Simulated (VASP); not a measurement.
A run of VASP 6.6.1 is set up as follows.

The input INCAR:

```
SYSTEM = CaO
ALGO = Normal
EDIFF = 1E-6
ENCUT = 600
GGA = PE
GGA_COMPAT = .False.
ISIF = 2
ISMEAR = 0
LASPH = .True.
LCHARG = .False.
LREAL = .False.
LWAVE = .False.
NBANDS = 15
NELM = 120
PREC = Accurate
SIGMA = 0.02
```

Contents of KPOINTS:

```
k-points
0
Gamma
  8 8 8
  0 0 0
```

File POSCAR:

```
CaO
1.0
    0.0000000000      2.4153651188      2.4153651188
    2.4153651188      0.0000000000      2.4153651188
    2.4153651188      2.4153651188      0.0000000000
Ca O
1 1
Direct
    0.0000000000      0.0000000000      0.0000000000
    0.5000000000      0.5000000000      0.5000000000
```

Potentials or basis: VASP PAW PBE potentials, release 64 (Ca_sv, O).

Run with:

```sh
$ cat potpaw_PBE.64/Ca_sv/POTCAR potpaw_PBE.64/O/POTCAR > POTCAR
$ mpirun -np 1 vasp_std > vasp.out
```

Question: Predict the pressure.

Answer: 0.4 GPa.

Question: What does it give for the band gap on the k mesh?

Answer: 3.64 eV (least direct gap 4.02 eV).

A k mesh can miss the band edges.

The PBE single point behind this (2 atoms in its input) took 10 s of wall time on one MPI rank of Intel Xeon 8481C. The host was shared with other jobs.
